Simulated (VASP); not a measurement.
A run of VASP 6.6.1 is set up as follows.

Contents of INCAR:

```
PREC = Accurate ; ENCUT = 400
EDIFF = 1E-6 ; ISMEAR = 0
SIGMA = 0.04 ; LREAL = False
LASPH = True ; NELM = 120
ALGO = Normal ; ISIF = 2
LWAVE = False ; LCHARG = True
LDIPOL = True ; IDIPOL = 3
DIPOL = 0.5 0.5 0.629 ; GGA = PS
IVDW = 12 ; LELF = True
LVHAR = True ; LVACPOTAV = True
NBANDS = 18 ; GGA_COMPAT = False
NELMDL = -8
```

The input KPOINTS:

```
Automatic mesh
0
Gamma
  12 12 1
```

File POSCAR:

```
TaSe2
1.0
    3.4211014305      0.0000000000      0.0000000000
   -1.7105507153      2.9627607477      0.0000000000
    0.0000000000      0.0000000000     25.1800000000
Se Ta
2 1
Direct
    0.3333333333      0.6666666667      0.5628679410
    0.3333333333      0.6666666667      0.6948090595
    0.0000000000      0.0000000000      0.6284312301
```

Potentials or basis: VASP PAW PBE potentials, release 64 (Se, Ta_pv).

Run with:

```console
$ cat potpaw_PBE.64/Se/POTCAR potpaw_PBE.64/Ta_pv/POTCAR > POTCAR
$ mpirun -np 1 vasp_std > vasp.out
```

**Question.** What does it give for the largest force?

**Answer.** 0.218 eV/Å.

**Question.** Predict the dispersion energy per atom.

**Answer.** -0.272 eV.

Forces on the atoms (eV/Å):
```
Se   0.000  0.000 -0.197
Se   0.000  0.000 -0.020
Ta   0.000  0.000  0.218
```

Caveat: the PAW data sets were made with another functional, which shifts forces and pressure a little.

The PBEsol+D3(BJ) single point behind this (3 atoms in its input) took 85 s of wall time on one MPI rank of Intel Xeon Platinum 8488C (Sapphire Rapids). The host was shared with other jobs, which can slow a run.
